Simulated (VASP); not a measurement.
# Sn (I4_1/amd) in VASP: vibrations by perturbation theory with LDA

Aim: the vibrations by perturbation theory of Sn with LDA.

Program: VASP 6.6.1. These are calculated values, not measurements. Logs are shortened: lines on timing, memory, paths and dates and some standing lists are left out, and cuts for length are marked.

## 1. The cell of the first run

Symmetry: I4_1/amd, No. 141, tetragonal system. The conventional cell has a = 5.839 Å, b = 5.839 Å, c = 3.188 Å, α = 90.00°, β = 90.00°, γ = 90.00°. Within 4.0 Å of Sn (site symmetry -4m2) lie 10 Sn at 3.03 to 3.77 Å.

## 2. Vibrations by perturbation theory, LDA

The input, INCAR:

```
ALGO = Normal
EDIFF = 1E-8
ENCUT = 520
GGA = CA
IBRION = 8
ISIF = 2
ISMEAR = -1
LASPH = True
LCHARG = True
LREAL = False
LWAVE = False
NELM = 80
NSW = 1
PREC = Accurate
SIGMA = 0.15
```

The input, KPOINTS:

```
k-points
0
Gamma
  12 12 12
```

The input, POSCAR:

```
Sn
1.0
   -2.9196440700      2.9196440700      1.5938000000
    2.9196440700     -2.9196440700      1.5938000000
    2.9196440700      2.9196440700     -1.5938000000
Sn
2
Direct
    0.0000000000      0.0000000000      0.0000000000
    0.7500000000      0.2500000000      0.5000000000
```

Potentials or basis: VASP PAW LDA potentials, release 64 (Sn_d).

Run with:

```
$ cat potpaw_LDA.64/Sn_d/POTCAR > POTCAR
$ mpirun -np 1 vasp_std > vasp.out
```

OUTCAR:

```text
EDIFF = 1E-8
   ENCUT = 520
   GGA = CA
   IBRION = 8
   ISIF = 2
   ISMEAR = -1
   LASPH = True
   LREAL = False
   NELM = 80
   NSW = 1
   PREC = Accurate

 ion  position               nearest neighbor table
   1  0.000  0.000  0.000-   2 3.03   2 3.03   2 3.03   2 3.03
   2  0.750  0.250  0.500-   1 3.03   1 3.03   1 3.03   1 3.03

  LATTYP: Found a body centered tetragonal cell.
 ALAT       =     5.8392881400
 C/A-ratio  =     0.5458884582

  Lattice vectors:

 A1 = (  -2.9196440700,   2.9196440700,   1.5938000000)
 A2 = (   2.9196440700,  -2.9196440700,   1.5938000000)
 A3 = (   2.9196440700,   2.9196440700,  -1.5938000000)

Analysis of symmetry for initial positions (statically):
=====================================================================
 Subroutine PRICEL returns:
 Original cell was already a primitive cell.

 Routine SETGRP: Setting up the symmetry group for a
 body centered tetragonal supercell.

 Subroutine GETGRP returns: Found 16 space group operations
 (whereof  8 operations were pure point group operations)
 out of a pool of 16 trial point group operations.

The static configuration has the point symmetry D_2d.
 The point group associated with its full space group is D_4h.

Analysis of symmetry for dynamics (positions and initial velocities):
=====================================================================
 Subroutine PRICEL returns:
 Original cell was already a primitive cell.

 Routine SETGRP: Setting up the symmetry group for a
 body centered tetragonal supercell.

 Subroutine GETGRP returns: Found 16 space group operations
 (whereof  8 operations were pure point group operations)
 out of a pool of 16 trial point group operations.

The dynamic configuration has the point symmetry D_2d.
 The point group associated with its full space group is D_4h.

 Subroutine INISYM returns: Found 16 space group operations
 (whereof  8 operations are pure point group operations),
 and found     1 'primitive' translations

----------------------------------------------------------------------------------------

[... 667 lines left out ...]
  energy-cutoff  :      520.00
  volume of cell :       54.34
      direct lattice vectors                 reciprocal lattice vectors
    -2.919644070  2.919644070  1.593800000     0.000000000  0.171253751  0.313715648
     2.919644070 -2.919644070  1.593800000     0.171253751  0.000000000  0.313715648
     2.919644070  2.919644070 -1.593800000     0.171253751  0.171253751  0.000000000

 POSITION                                       TOTAL-FORCE (eV/Angst)
 -----------------------------------------------------------------------------------
      0.00000      0.00000      0.00000        -0.000000      0.000000      0.000000
      0.00000      2.91964      0.79690         0.000000     -0.000000     -0.000000
 -----------------------------------------------------------------------------------
    total drift:                               -0.000000      0.000000     -0.000000

  FREE ENERGIE OF THE ION-ELECTRON SYSTEM (eV)
  ---------------------------------------------------
  free  energy   TOTEN  =        -9.0029325574 eV

  energy  without entropy=       -8.9321720041  energy(sigma->0) =       -8.96755228

[... ionic steps 2 to 3 ...]

--------------------------------------- Ionic step        4  -------------------------------------------

------------------------ aborting loop because EDIFF is reached ----------------------------------------

[... ionic steps 5 to 5 ...]

--------------------------------------- Ionic step        6  -------------------------------------------

 Free energy of the ion-electron system (eV)
  ---------------------------------------------------
  ---------------------------------------------------
  free energy    TOTEN  =        -0.21289524 eV

  energy without entropy =       -0.21289524

------------------------ aborting loop because EDIFF is reached ----------------------------------------

 INTERNAL STRAIN TENSOR  FOR ION    1  DIRECTION 3   (eV/Angst):
 -----------------------------------------------------------------------------
    -2.58948  0.00000  0.00000
     0.00000  2.58516  0.00000
     0.00000  0.00000 -0.00040

 INTERNAL STRAIN TENSOR FOR ION    2 for displacements in x,y,z  (eV/Angst):
          X           Y           Z          XY          YZ          ZX
  --------------------------------------------------------------------------------
  x     0.00000     0.00000     0.00000     0.00000     0.00000     1.96993
  y     0.00000     0.00000     0.00000     0.00000    -1.78809     0.00000
  z     2.58732    -2.58732     0.00000     0.00000     0.00000     0.00000

 SECOND DERIVATIVES (NOT SYMMETRIZED)
 ------------------------------------
               1X          1Y          1Z          2X          2Y          2Z
  1X    -3.385322    0.000000    0.000000    3.385322    0.000000    0.000000
  1Y     0.000000   -3.385322    0.000000    0.000000    3.385322    0.000000
  1Z     0.000000    0.000000   -0.432255    0.000000    0.000000    0.432255
  2X     3.385322    0.000000    0.000000   -3.385322    0.000000    0.000000
  2Y     0.000000    3.385322    0.000000    0.000000   -3.385322    0.000000
  2Z     0.000000    0.000000    0.432255    0.000000    0.000000   -0.432255

 Eigenvectors and eigenvalues of the dynamical matrix
 ----------------------------------------------------

   1 f  =    3.733551 THz    23.458590 2PiTHz  124.537841 cm-1    15.440717 meV
             X         Y         Z           dx          dy          dz
      0.000000  0.000000  0.000000     0.538161    0.458675   -0.000000
      0.000000  2.919644  0.796900    -0.538161   -0.458675   -0.000000
[... 21 lines left out ...]
   6 f  =    0.000000 THz     0.000000 2PiTHz    0.000000 cm-1     0.000000 meV
             X         Y         Z           dx          dy          dz
      0.000000  0.000000  0.000000    -0.000000    0.189307   -0.681295
      0.000000  2.919644  0.796900    -0.000000    0.189307   -0.681295

--------------------------------------------------------------------------------------------------------

 ELASTIC MODULI CONTR FROM IONIC RELAXATION (kBar)
 Direction    XX          YY          ZZ          XY          YZ          ZX
 --------------------------------------------------------------------------------
 XX        -456.5800    456.5800      0.0000      0.0000     -0.0000     -0.0000
 YY         456.5800   -456.5800      0.0000      0.0000      0.0000      0.0000
 ZZ           0.0000      0.0000      0.0000      0.0000      0.0000      0.0000
 XY           0.0000      0.0000      0.0000      0.0000      0.0000      0.0000
 YZ          -0.0000      0.0000      0.0000      0.0000    -27.8444      0.0000
 ZX          -0.0000      0.0000      0.0000      0.0000      0.0000    -33.7954
 --------------------------------------------------------------------------------
```

OSZICAR:

```text
N       E                     dE             d eps       ncg     rms          rms(c)
DAV:   1     0.202530967154E+03    0.20253E+03   -0.15093E+04  5884   0.242E+03
DAV:   2     0.930830852290E+01   -0.19322E+03   -0.19110E+03  5872   0.449E+02
DAV:   3    -0.847877515170E+01   -0.17787E+02   -0.17583E+02  6780   0.141E+02
[... 43 lines left out ...]
RMM:   6    -0.212893719317E+00    0.43109E-05   -0.12606E-06 17944   0.109E-02    0.963E-04
RMM:   7    -0.212897201321E+00   -0.34820E-05   -0.22942E-07 17756   0.382E-03    0.225E-04
RMM:   8    -0.212896130021E+00    0.10713E-05   -0.35778E-08 18557   0.151E-03    0.162E-04
RMM:   9    -0.212894911444E+00    0.12186E-05    0.24022E-08 18129   0.654E-04    0.352E-05
RMM:  10    -0.212895246727E+00   -0.33528E-06   -0.17138E-08 19315   0.289E-04    0.278E-05
RMM:  11    -0.212895244939E+00    0.17885E-08    0.34841E-08 19400   0.145E-04    0.306E-05
 Linear response finished
```

stdout:

```text
POSCAR found type information on POSCAR Sn
 POSCAR found :  1 types and       2 ions
 scaLAPACK will be used
 LDA part: xc-table for (Slater(with rela. corr.)+CA(PZ))
 , standard interpolation
 POSCAR, INCAR and KPOINTS ok, starting setup
 FFT: planning ... GRIDC
 FFT: planning ... GRID_SOFT
 FFT: planning ... GRID
 WAVECAR not read
 entering main loop
 Linear response reoptimize wavefunctions to high precision
 Linear response DOF=           2
 Linear response progress:
 first order change of Fermi-energy   0.93352E-05
 force on displaced ion       1 direction 1 :  -3.385  -0.000   0.000
 Linear response progress:
 first order change of Fermi-energy  -0.87407E-04
 force on displaced ion       1 direction 3 :   0.000  -0.000  -0.432
 Linear response finished
```

Run time: 16 min. Hardware: 1 thread of AMD EPYC 9R45 (Zen 5), shared host; peak memory 0.87 GiB.

What came out:

- Highest phonon frequency at Γ: 125 cm⁻¹

Phonon frequencies in cm⁻¹ (negative: imaginary):
| q point | frequencies |
| --- | --- |
| (0.000, 0.000, 0.000) | 0 0 0 45 125 125 |

Caveat: the cell stands under pressure or tension, which shifts response properties; spin-orbit coupling is left out, which moves the levels of the heavy elements.
